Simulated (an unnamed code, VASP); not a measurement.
Ru: VASP beside the unnamed code

```
CELL_PARAMETERS angstrom
-3.27044 3.27044 3.27044
3.27044 -3.27044 3.27044
3.27044 3.27044 -3.27044
ATOMIC_POSITIONS crystal
Ru 0.23375 0.23375 0.23375
Ru 0.50000 0.00000 0.26625
Ru 0.26625 0.50000 0.00000
Ru 0.00000 0.26625 0.50000
Ru 0.76625 0.76625 0.76625
Ru 0.50000 0.00000 0.73375
Ru 0.73375 0.50000 0.00000
Ru 0.00000 0.73375 0.50000
```

Alike in both runs: functional PBE; k mesh 8 × 8 × 8; occupations gaussian, width 0.1 eV; no spin polarisation.

The unnamed code relaxed the structure, and its values are those at the end. VASP's run is a single point on that final structure, the one shown.

```csv
,VASP,unnamed code
version,VASP 6.6.1,unnamed code
potentials or method,"VASP PAW PBE potentials, release 64 (Ru_pv)","scalar-relativistic, plane waves, PAW"
plane-wave cutoff (eV),500,420
valence electrons in the cell,112,128
```

|  | VASP | unnamed code | unnamed code less VASP |
| --- | --- | --- | --- |
| gap on the k mesh at the Fermi level (eV) | none | none | - |
| pressure (GPa) | 0.3 | 0.0 | -0.33 |
| rms of the force components (eV/Å) | 0.004 | 0.000 | -0.0036 |

A gap of «none» marks a metal or a gap that the smearing closes. With one functional, cell and mesh, what is left measures potentials, basis and numerics. VASP's potentials hold 112 valence electrons a cell and the unnamed code's 128, so a difference there can come from the potentials and not from the codes.
